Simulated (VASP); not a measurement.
# B4PdRu2 (P3m1) in VASP: notebook

Runs on B4PdRu2. Level: PBE. Tasks: relaxation of shape and atoms at fixed volume, single point.

All numbers are computed with VASP 6.6.1; they aren't measurements. Logs are shortened: lines on timing, memory, paths and dates and some standing lists are left out, and cuts for length are marked.

## 1. The cell of the first run

Symmetry: P3m1, No. 156, trigonal system. The conventional cell has a = 2.988 Å, b = 2.988 Å, c = 9.917 Å, α = 90.00°, β = 90.00°, γ = 120.00°. Within 2.5 Å of B (site symmetry 3m) lie 3 B at 1.85 Å and 3 Ru at 2.33 Å. B (site symmetry 3m) has 3 B at 1.85 Å and 1 Ru at 2.23 Å and 3 Pd at 2.30 Å within 2.5 Å. Within 2.5 Å of B (site symmetry 3m) lie 3 B at 1.90 Å and 4 Ru at 2.18 to 2.26 Å. B (site symmetry 3m) has 3 B at 1.90 Å and 4 Ru at 2.13 to 2.27 Å within 2.5 Å. Ru (site symmetry 3m) has 8 B at 2.23 to 2.33 Å and 6 Ru at 2.99 Å within 3.0 Å. Within 2.8 Å of Ru (site symmetry 3m) lie 4 B at 2.13 to 2.18 Å. Pd (site symmetry 3m) has 6 B at 2.30 to 2.78 Å and 6 Pd at 2.99 Å and 3 Ru at 3.10 Å within 3.1 Å.

## 2. Relaxation of shape and atoms at fixed volume, PBE (10.95 Å³/atom)

Contents of INCAR:

```
SYSTEM = B4PdRu2
ALGO     = Normal         ! electronic algorithm
EDIFF    = 1E-6           ! SCF threshold, eV
EDIFFG   = -0.01          ! ionic threshold
ENCUT    = 600            ! plane-wave cutoff, eV
GGA      = PE             ! functional
IBRION   = 2              ! ionic algorithm
ISIF     = 4              ! what is computed and relaxed
ISMEAR   = 0              ! smearing method
LASPH    = .True.         ! aspherical terms in the spheres
LCHARG   = .False.        ! write CHGCAR
LREAL    = .False.        ! projectors in reciprocal space
LWAVE    = .False.        ! write WAVECAR
NELM     = 100            ! most SCF steps
NSW      = 50             ! ionic steps
PREC     = Accurate       ! precision mode
SIGMA    = 0.1            ! smearing width, eV
```

Contents of KPOINTS:

```
k-points
0
Gamma
  12 12 4
  0 0 0
```

Contents of POSCAR:

```
B4PdRu2
1.0
    2.9879690751      0.0000000000      0.0000000000
   -1.4939845376      2.5876571248      0.0000000000
    0.0000000000      0.0000000000      9.9169486937
B Ru Pd
4 2 1
Direct
    0.3333333333      0.6666666667      0.5408170050
    0.6666666667      0.3333333333      0.6081446707
    0.6666666667      0.3333333333      0.1550505507
    0.3333333333      0.6666666667      0.2347370277
    0.6666666667      0.3333333333      0.3830660191
    0.3333333333      0.6666666667      0.0202379320
    0.0000000000      0.0000000000      0.7609467949
```

Potentials or basis: VASP PAW PBE potentials, release 64 (B, Ru_pv, Pd).

Command:

```console
cat potpaw_PBE.64/B/POTCAR potpaw_PBE.64/Ru_pv/POTCAR potpaw_PBE.64/Pd/POTCAR > POTCAR
mpirun -np 1 vasp_std > vasp.out
```

OUTCAR:

```text
SYSTEM = B4PdRu2
   EDIFF = 1E-6
   EDIFFG = -0.01
   ENCUT = 600
   GGA = PE
   IBRION = 2
   ISIF = 4
   ISMEAR = 0
   LASPH = .True.
   LREAL = .False.
   NELM = 100
   NSW = 50
   PREC = Accurate

 ion  position               nearest neighbor table
   1  0.333  0.667  0.541-   2 1.85   2 1.85   2 1.85   5 2.33   5 2.33   5 2.33   7 2.78   7 2.78
                             7 2.78
   2  0.667  0.333  0.608-   1 1.85   1 1.85   1 1.85   5 2.23   7 2.30   7 2.30   7 2.30
   3  0.667  0.333  0.155-   4 1.90   4 1.90   4 1.90   6 2.18   6 2.18   6 2.18   5 2.26
   4  0.333  0.667  0.235-   3 1.90   3 1.90   3 1.90   6 2.13   5 2.27   5 2.27   5 2.27
   5  0.667  0.333  0.383-   2 2.23   3 2.26   4 2.27   4 2.27   4 2.27   1 2.33   1 2.33   1 2.33

   6  0.333  0.667  0.020-   4 2.13   3 2.18   3 2.18   3 2.18   7 3.10   7 3.10   7 3.10
   7  0.000  0.000  0.761-   2 2.30   2 2.30   2 2.30   1 2.78   1 2.78   1 2.78   6 3.10   6 3.10
                             6 3.10

  LATTYP: Found a hexagonal cell.
 ALAT       =     2.9879690751
 C/A-ratio  =     3.3189596159

  Lattice vectors:

 A1 = (   2.9879690751,   0.0000000000,   0.0000000000)
 A2 = (  -1.4939845376,   2.5876571248,   0.0000000000)
 A3 = (   0.0000000000,   0.0000000000,   9.9169486937)

Analysis of symmetry for initial positions (statically):
=====================================================================
 Subroutine PRICEL returns:
 Original cell was already a primitive cell.

 Routine SETGRP: Setting up the symmetry group for a
 hexagonal supercell.

 Subroutine GETGRP returns: Found  6 space group operations
 (whereof  6 operations were pure point group operations)
 out of a pool of 24 trial point group operations.

The static configuration has the point symmetry C_3v.

Analysis of symmetry for dynamics (positions and initial velocities):
=====================================================================
 Subroutine PRICEL returns:
 Original cell was already a primitive cell.

 Routine SETGRP: Setting up the symmetry group for a
 hexagonal supercell.

 Subroutine GETGRP returns: Found  6 space group operations
 (whereof  6 operations were pure point group operations)
 out of a pool of 24 trial point group operations.

The dynamic configuration has the point symmetry C_3v.

 Subroutine INISYM returns: Found  6 space group operations
 (whereof  6 operations are pure point group operations),
 and found     1 'primitive' translations

----------------------------------------------------------------------------------------

                                     Primitive cell

  volume of cell :      76.6763

  direct lattice vectors                    reciprocal lattice vectors
     2.987969075  0.000000000  0.000000000     0.334675485  0.193224981  0.000000000
    -1.493984538  2.587657125  0.000000000     0.000000000  0.386449963  0.000000000
     0.000000000  0.000000000  9.916948694     0.000000000  0.000000000  0.100837468

  length of vectors
     2.987969075  2.987969075  9.916948694     0.386449963  0.386449963  0.100837468

  position of ions in fractional coordinates (direct lattice)
     0.333333333  0.666666667  0.540817005
     0.666666667  0.333333333  0.608144671
     0.666666667  0.333333333  0.155050551
     0.333333333  0.666666667  0.234737028
     0.666666667  0.333333333  0.383066019
     0.333333333  0.666666667  0.020237932
     0.000000000  0.000000000  0.760946795

  ion indices of the primitive-cell ions
   primitive index   ion index
                 1           1
                 2           2
                 3           3
                 4           4
                 5           5
                 6           6
                 7           7

----------------------------------------------------------------------------------------

 KPOINTS: k-points

Automatic generation of k-mesh.
 Grid dimensions read from file:
 generate k-points for:   12   12    4

 Generating k-lattice:

  Cartesian coordinates                     Fractional coordinates (reciprocal lattice)
     0.027889624  0.016102082  0.000000000     0.083333333  0.000000000  0.000000000
     0.000000000  0.032204164  0.000000000     0.000000000  0.083333333  0.000000000
     0.000000000  0.000000000  0.025209367     0.000000000  0.000000000  0.250000000

  Length of vectors
     0.032204164  0.032204164  0.025209367

  Shift w.r.t. Gamma in fractional coordinates (k-lattice)
     0.000000000  0.000000000  0.000000000

 Subroutine IBZKPT returns following result:
 ===========================================

 Found     69 irreducible k-points:

 Following reciprocal coordinates:
            Coordinates               Weight
  0.000000  0.000000  0.000000      1.000000
  0.083333  0.000000  0.000000      6.000000
  0.166667  0.000000  0.000000      6.000000
  0.250000  0.000000  0.000000      6.000000
  0.333333  0.000000  0.000000      6.000000
  0.416667 -0.000000  0.000000      6.000000
[... 16 lines left out ...]
  0.166667  0.000000  0.250000      6.000000
  0.000000  0.166667  0.250000      6.000000
 [... further k-points ...]
   k-points           NKPTS =     69   k-points in BZ     NKDIM =     69   number of bands    NBANDS=     30
   number of dos      NEDOS =    301   number of ions     NIONS =      7
   total plane-waves  NPLWV =  46080
   dimension x,y,z NGX =    24 NGY =   24 NGZ =   80
   dimension x,y,z NGXF=    48 NGYF=   48 NGZF=  160
   ions per type =               4   2   1
   NGX,Y,Z   is equivalent  to a cutoff of  13.35, 13.35, 13.41 a.u.
   NGXF,Y,Z  is equivalent  to a cutoff of  26.71, 26.71, 26.82 a.u.
 SYSTEM =  B4PdRu2
   PREC   = accura    normal or accurate (medium, high low for compatibility)
   ISTART =      0    job   : 0-new  1-cont  2-samecut
   ICHARG =      2    charge: 1-file 2-atom 10-const
   ISPIN  =      1    spin polarized calculation?
   LNONCOLLINEAR =      F non collinear calculations
   LSORBIT =      F    spin-orbit coupling
   LASPH  =      T    aspherical Exc in radial PAW
   ENCUT  =  600.0 eV  44.10 Ry    6.64 a.u.   5.97  5.97 19.81*2*pi/ulx,y,z
   NELM   =    100;   NELMIN=  2; NELMDL= -5     # of ELM steps
   EDIFF  = 0.1E-05   stopping-criterion for ELM
   LREAL  =      F    real-space projection
   EDIFFG = -.1E-01   stopping-criterion for IOM
   NSW    =     50    number of steps for IOM
   IBRION =      2    ionic relax: 0-MD 1-quasi-New 2-CG
   NFREE  =      1    steps in history (QN), initial steepest desc. (CG)
   ISIF   =      4    stress and relaxation
   ISYM   =      2    0-nonsym 1-usesym 2-fastsym
   POTIM  = 0.5000    time-step for ionic-motion
   TEBEG  =    0.0;   TEEND  =   0.0 temperature during run
   PSTRESS=    0.0 pullay stress
   NELECT =      50.0000    total number of electrons
   NUPDOWN=      -1.0000    fix difference up-down
   EMIN   =  10.00;   EMAX   =-10.00  energy-range for DOS
   EFERMI =   0.00;   METHOD = LEGACY
   ISMEAR =     0;   SIGMA  =   0.10  broadening in eV -4-tet -1-fermi 0-gaus
   EFERMI_NEDOS =   21; number of points for ismear=-14 and -15
   IALGO  =     38    algorithm
   IMIX   =      4    mixing-type and parameters
     AMIX     =   0.40;   BMIX     =  1.00
     AMIX_MAG =   1.60;   BMIX_MAG =  1.00
  volume/ion in A,a.u.               =      10.95        73.92
  Fermi-wavevector in a.u.,A,eV,Ry     =   1.419639  2.682728 27.420833  2.015374
  Thomas-Fermi vector in A             =   2.540638
   LORBIT       =      0    0 simple, 1 ext, 2 COOP (PROOUT), +10 PAW based schemes
   GGA     = PE    functional components
   LHFCALC =     F    Hartree Fock is set to
   AEXX    =    0.0000 exact exchange contribution
   IVDW    =     0    specifies the selected vdW correction
   LEPSILON=     F    determine dielectric tensor
   LRPA    =     F    only Hartree local field effects (RPA)
 conjugate gradient relaxation of ions
 non-spin polarized calculation
 Gauss-broadening in eV      SIGMA  =   0.10
  energy-cutoff  :      600.00
  volume of cell :       76.68
 maximum number of plane-waves:      2589
   NGX = 11   NGY = 11   NGZ = 39

--------------------------------------- Ionic step        1  -------------------------------------------

 number of electron      50.0000002 magnetization

 Free energy of the ion-electron system (eV)
  ---------------------------------------------------
  ext. energy  EPLUGINS =         0.00000000
  ---------------------------------------------------
  free energy    TOTEN  =       -50.78361556 eV

  energy without entropy =      -50.76857317  energy(sigma->0) =      -50.77609436

------------------------ aborting loop because EDIFF is reached ----------------------------------------

  FORCE on cell =-STRESS in cart. coord.  units (eV):
  Direction    XX          YY          ZZ          XY          YZ          ZX
  --------------------------------------------------------------------------------------
  -------------------------------------------------------------------------------------
  Total       -8.5964277     -8.5964277     -9.4780228      0.0000000      0.0000000      0.0000000
  in kB     -179.6253814   -179.6253814   -198.0466203      0.0000000      0.0000000      0.0000000
  external PRESSURE =    -185.7657944 kB  Pullay stress =       0.0000000 kB
[... 104 lines left out ...]
  FREE ENERGIE OF THE ION-ELECTRON SYSTEM (eV)
  ---------------------------------------------------
  free  energy   TOTEN  =       -50.7921700307 eV

  energy  without entropy=      -50.7780316137  energy(sigma->0) =      -50.78510082

[... ionic steps 4 to 10 ...]

--------------------------------------- Ionic step       11  -------------------------------------------

 number of electron      49.9999999 magnetization

------------------------ aborting loop because EDIFF is reached ----------------------------------------
[... 77 lines left out ...]
--------------------------------------- Ionic step       13  -------------------------------------------

 number of electron      49.9999999 magnetization

 Free energy of the ion-electron system (eV)
  ---------------------------------------------------
  ext. energy  EPLUGINS =         0.00000000
  ---------------------------------------------------
  free energy    TOTEN  =       -50.80078645 eV

  energy without entropy =      -50.78667512  energy(sigma->0) =      -50.79373079

 E-fermi :   8.6185     XC(G=0): -12.5199

 val. band max:        8.6094112192   @ k =   0.4167  -0.0000   0.2500
 cond. band min:       8.6332648582   @ k =  -0.0833   0.3333   0.2500
 fundamental gap:      0.0238536390
 Fermi energy:         8.6184822214

 k-point     1 :       0.0000    0.0000    0.0000
  band No.  band energies     occupation
      1     -34.9993      2.00000
      2     -34.4485      2.00000
      3     -34.4485      2.00000
      4     -34.2700      2.00000
      5     -33.8911      2.00000
      6     -33.8911      2.00000
[... 781 lines left out ...]
     29      11.5945      0.00000
     30      11.8199      0.00000

 [... further k-points ...]

------------------------ aborting loop because EDIFF is reached ----------------------------------------

  FORCE on cell =-STRESS in cart. coord.  units (eV):
  Direction    XX          YY          ZZ          XY          YZ          ZX
  --------------------------------------------------------------------------------------
  -------------------------------------------------------------------------------------
  Total       -7.8729036     -7.8729036     -7.8956145      0.0000000     -0.0000000      0.0000000
  in kB     -164.5070901   -164.5070901   -164.9816424      0.0000000     -0.0000000      0.0000000
  external PRESSURE =    -164.6652742 kB  Pullay stress =       0.0000000 kB
[... 22 lines left out ...]
  FREE ENERGIE OF THE ION-ELECTRON SYSTEM (eV)
  ---------------------------------------------------
  free  energy   TOTEN  =       -50.8007864461 eV

  energy  without entropy=      -50.7866751247  energy(sigma->0) =      -50.79373079

 reached required accuracy - stopping structural energy minimisation
```

Run time: 34 min. Hardware: 1 thread of Intel Xeon 8259CL, shared host; peak memory 0.35 GiB.

Results:

```yaml
Free_energy: -50.8008 eV
Energy_gained_by_relaxing: 2.5 meV/atom
Ionic_steps: 13
Pressure_after_relaxing: -16.5 GPa
Largest_force_after_relaxing: 0.006 eV/Å
Band_gap_on_the_k_mesh: zero (bands 25 and 26 overlap by 1.62 eV)
```

Forces in eV/Å, atoms in the order of the input:
```
B    0.000  0.000  0.001
B    0.000  0.000 -0.005
B    0.000  0.000  0.004
B    0.000  0.000 -0.006
Ru   0.000  0.000 -0.002
Ru   0.000  0.000  0.005
Pd   0.000  0.000  0.002
```

The path:
| step | energy change (eV) | largest force (eV/Å) | pressure (GPa) | volume (Å³) |
| --- | --- | --- | --- | --- |
| 1 | 0.0000 | 0.5283 | -18.58 | 76.68 |
| 2 | -0.0081 | 0.1763 | -17.36 | 76.68 |
| 3 | -0.0086 | 0.1761 | -17.61 | 76.68 |
| 4 | -0.0122 | 0.1268 | -17.32 | 76.68 |
| 5 | -0.0161 | 0.1538 | -16.55 | 76.68 |
| 6 | -0.0162 | 0.1371 | -16.61 | 76.68 |
| 7 | -0.0168 | 0.0605 | -16.46 | 76.68 |
| 8 | -0.0169 | 0.0413 | -16.50 | 76.68 |
| 9 | -0.0171 | 0.0257 | -16.49 | 76.68 |
| 10 | -0.0171 | 0.0256 | -16.51 | 76.68 |
| 11 | -0.0172 | 0.0131 | -16.44 | 76.68 |
| 12 | -0.0172 | 0.0117 | -16.45 | 76.68 |
| 13 | -0.0172 | 0.0055 | -16.47 | 76.68 |

Final structure:
```
CELL_PARAMETERS angstrom
2.98350 0.00000 0.00000
-1.49175 2.58379 0.00000
0.00000 0.00000 9.94665
ATOMIC_POSITIONS crystal
B 0.33333 0.66667 0.53933
B 0.66667 0.33333 0.60561
B 0.66667 0.33333 0.15725
B 0.33333 0.66667 0.23656
Ru 0.66667 0.33333 0.38296
Ru 0.33333 0.66667 0.02518
Pd 0.00000 0.00000 0.75611
```

## 3. Single point, PBE

This run uses another cell than the first one, of 9.95 Å³/atom.

Contents of INCAR:

```
ALGO     = Normal         # electronic algorithm
EDIFF    = 1E-6           # SCF threshold, eV
ENCUT    = 500            # plane-wave cutoff, eV
GGA      = PE             # functional
GGA_COMPAT= F            
ISIF     = 2              # what is computed and relaxed
ISMEAR   = 0              # smearing method
LASPH    = T              # aspherical terms in the spheres
LCHARG   = F              # write CHGCAR
LREAL    = F              # projectors in reciprocal space
LWAVE    = F              # write WAVECAR
NBANDS   = 34             # bands
NELM     = 120            # most SCF steps
PREC     = Accurate       # precision mode
SIGMA    = 0.1            # smearing width, eV
```

Contents of KPOINTS:

```
k-points
0
Gamma
  6 6 2
```

Contents of POSCAR:

```
B4PdRu2
1.0
    2.8977863281      0.0000000000      0.0000000000
   -1.4488931640      2.5095565749      0.0000000000
    0.0000000000      0.0000000000      9.5766923123
B Ru Pd
4 2 1
Direct
    0.3333333333      0.6666666667      0.5444200463
    0.6666666667      0.3333333333      0.6105624258
    0.6666666667      0.3333333333      0.1526869473
    0.3333333333      0.6666666667      0.2324180309
    0.6666666667      0.3333333333      0.3832848486
    0.3333333333      0.6666666667      0.0140982859
    0.0000000000      0.0000000000      0.7655294152
```

Potentials or basis: VASP PAW PBE potentials, release 64 (B, Ru_pv, Pd).

Command:

```console
cat potpaw_PBE.64/B/POTCAR potpaw_PBE.64/Ru_pv/POTCAR potpaw_PBE.64/Pd/POTCAR > POTCAR
mpirun -np 1 vasp_std > vasp.out
```

It took 40 s on 1 thread of Intel Xeon (Emerald Rapids), shared host; peak memory 0.2 GiB.

Results (log left out):

```
Free energy            : -51.2401 eV
Pressure               : 0.0 GPa
Largest force          : 0.071 eV/Å
Band gap on the k mesh : zero (bands 25 and 26 overlap by 1.70 eV)
```

Forces in eV/Å, atoms in the order of the input:
```
B    0.000  0.000  0.014
B    0.000  0.000 -0.032
B    0.000  0.000 -0.001
B    0.000  0.000  0.008
Ru   0.000  0.000  0.054
Ru   0.000  0.000 -0.071
Pd   0.000  0.000  0.028
```

Stress tensor (GPa, compression positive):
```
 0.04  0.00  0.00
 0.00  0.04  0.00
 0.00  0.00 -0.04
```

Levels at points of the mesh, in eV from the Fermi level:
| k point | band 22 | band 23 | band 24 | band 25 | band 26 | band 27 | band 28 | band 29 |
| --- | --- | --- | --- | --- | --- | --- | --- | --- |
| (0.00, 0.00, 0.00) | -2.26 | -2.07 | -2.07 | -1.08 | -1.08 | 2.06 | 2.06 | 3.59 |
| (0.50, 0.00, 0.00) | -1.15 | -0.46 | 0.02 | 0.40 | 0.71 | 0.88 | 1.31 | 2.06 |
| (0.00, 0.00, 0.50) | -1.99 | -1.99 | -1.85 | -1.00 | -1.00 | 1.95 | 1.95 | 3.62 |
| (0.50, 0.00, 0.50) | -1.15 | -0.74 | -0.01 | 0.42 | 0.64 | 0.88 | 1.64 | 2.13 |

Caveat: the k points lie up to 0.42 Å⁻¹ apart, too coarse for converged energies and pressures of a metal.

(Continued in part 2 of 2.)

The gap in the log of VASP goes by the Fermi energy; the results here count the filled bands.